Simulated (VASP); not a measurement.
Ag2Cl3:

```xyz
5
Lattice="4.3845 0.0000 0.0000 -2.1923 3.7971 0.0000 0.0000 0.0000 6.8216" Properties=species:S:1:pos:R:3 pbc="T T T"
Ag    0.0000    2.5314    1.6713
Ag    2.1923    1.2657    5.1503
Cl    0.0000    0.0000    0.0000
Cl    0.0000    2.5314    4.3999
Cl    2.1923    1.2657    2.4217
```

* Program: VASP 6.6.1
* Task: relaxation of cell and atoms
* Functional: PBE
* Potentials or basis: VASP PAW PBE potentials, release 64 (Ag, Cl)
* Cutoff: 600 eV
* k mesh: 6 × 6 × 4
* Occupations: gaussian, width 0.1 eV
* Spin: no spin polarisation

At the start: pressure 0.8 GPa; volume 22.71 Å³/atom.

Task: Where does the relaxation end?

Result: Over 13 steps the energy falls by 136.3 meV/atom and the volume is 24.70 Å³/atom (+8.8 %); space group P-3m1 (No. 164, to 0.1 Å) before and after.

The path:
| step | energy change (eV) | largest force (eV/Å) | pressure (GPa) | volume (Å³) |
| --- | --- | --- | --- | --- |
| 1 | 0.0000 | 0.6352 | 0.77 | 113.57 |
| 2 | -0.0998 | 0.5021 | -0.12 | 115.34 |
| 3 | -0.2990 | 0.2994 | -1.52 | 120.43 |
| 4 | -0.4326 | 0.4433 | -1.39 | 129.62 |
| 5 | -0.4882 | 0.6550 | 2.26 | 121.11 |
| 6 | -0.5031 | 0.5818 | 0.98 | 123.63 |
| 7 | -0.6039 | 0.4396 | 0.73 | 123.41 |
| 8 | -0.6775 | 0.1132 | 0.27 | 122.98 |
| 9 | -0.6794 | 0.0284 | 0.17 | 122.86 |
| 10 | -0.6795 | 0.0400 | 0.19 | 122.88 |
| 11 | -0.6806 | 0.0491 | -0.21 | 124.02 |
| 12 | -0.6807 | 0.0414 | -0.12 | 123.76 |
| 13 | -0.6816 | 0.0284 | -0.04 | 123.52 |

Final structure:
```xyz
5
Lattice="3.9841 0.0000 0.0000 -1.9921 3.4503 0.0000 0.0000 0.0000 8.9853" Properties=species:S:1:pos:R:3 pbc="T T T"
Ag    0.0000    2.3002    1.6928
Ag    1.9921    1.1501    7.2925
Cl    0.0000    0.0000    0.0000
Cl    0.0000    2.3002    6.1461
Cl    1.9921    1.1501    2.8392
```

Caveat: a cell axis changed by over 15 % at a fixed basis, so the end point is rough; an odd number of electrons without spin polarisation forces a metal; a magnetic or distorted state may lie lower.

Run time: the PBE cell relaxation behind this (5 atoms in its input) took 17 min on one MPI rank of Intel Xeon 8259CL. Launch command: `mpirun -np 1 vasp_std > vasp.out`. The host was shared with other jobs.
